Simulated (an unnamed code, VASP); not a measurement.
## Ge3P2 in VASP and in the unnamed code

```
Ge P
1.0
     4.31829    0.00000    0.00000
    -2.15914    3.73975    0.00000
     0.00000    0.00000    5.21393
Ge P
3 2
Cartesian
  0.0000 0.0000 0.0000
  0.0000 2.4932 3.2587
  2.1591 1.2466 1.9552
  0.0000 2.4932 0.7195
  2.1591 1.2466 4.4944
```

Alike in both runs: task relaxation of cell and atoms; functional PBE; k mesh 6 × 6 × 4; occupations gaussian, width 0.1 eV; no spin polarisation.

|  | VASP | unnamed code |
| --- | --- | --- |
| version | VASP 6.6.1 | unnamed code |
| potentials or method | VASP PAW PBE potentials, release 64 (Ge_d, P), cutoff 600 eV | scalar-relativistic, plane waves, PAW |
| valence electrons in the cell | 52 | 52 |

|  | VASP | unnamed code | unnamed code less VASP |
| --- | --- | --- | --- |
| gap on the k mesh at the Fermi level, each at its own relaxed structure (eV) | none | none | - |
| relaxed volume (Å³/atom) | 19.45 | 19.41 | -0.039 |
| relaxed cell length with the largest relative difference (Å) | 5.474 | 5.459 | -0.0150 |

A gap of «none» marks a metal or a gap that the smearing closes.

Noted on VASP's run: the volume moved by over 15 %.

How long it took:

- unnamed code: 34 s of wall time on 1 thread of an Arm Neoverse V2, started by `dft run input.yaml --threads 1 --pin off --max-ram 2560MiB --backend cpu --events-out ev --progress --plain --runs-dir out`.

Each time is that of a single run on a shared host, so it is rough. The unnamed code's time covers its whole relaxation, of 9 steps. The unnamed code was a development build. These times show the scale of the cost.
